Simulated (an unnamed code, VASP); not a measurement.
# Ti: VASP beside the unnamed code

```
Ti
1.0
     0.00000    1.84808    2.15671
     1.84808    0.00000    2.15671
     1.84808    1.84808    0.00000
Ti
1
Direct
  0.00000 0.00000 0.00000
```

Alike in both runs: task single point; functional LDA; k mesh 22 × 22 × 22; occupations gaussian, width 0.15 eV; no spin polarisation.

```csv
,VASP,unnamed code
version,VASP 6.6.1,unnamed code
potentials or method,"VASP PAW LDA potentials, release 64 (Ti_sv), cutoff 520 eV","scalar-relativistic, plane waves, PAW"
valence electrons in the cell,12,12
```

|  | VASP | unnamed code | unnamed code less VASP |
| --- | --- | --- | --- |
| gap on the k mesh at the Fermi level (eV) | none | none | - |
| pressure (GPa) | 10.8 | 11.1 | +0.27 |
| traceless stress, the component that is largest in VASP (GPa) | -1.64 | -1.55 | +0.087 |

LDA's correlation is that of Perdew and Zunger in VASP and of Perdew and Wang (1992) in the unnamed code. A gap of «none» marks a metal or a gap that the smearing closes.

How long it took:

|  | VASP | unnamed code |
| --- | --- | --- |
| wall time | not given | 3.3 s |
| run on | 1 core | 1 thread |
| processor | Intel Xeon Platinum 8488C (Sapphire Rapids) | AMD EPYC 9R45 (Zen 5) |
| launch command | `mpirun -np 1 vasp_std > vasp.out` | `dft run input.yaml --threads 1 --pin off --max-ram 2048MiB --backend cpu --events-out ev --progress --plain --runs-dir out` |

Each time is that of a single run on a shared host, so it is rough. A run may also have computed things that aren't shown. The unnamed code was a development build. These times show the scale of the cost.
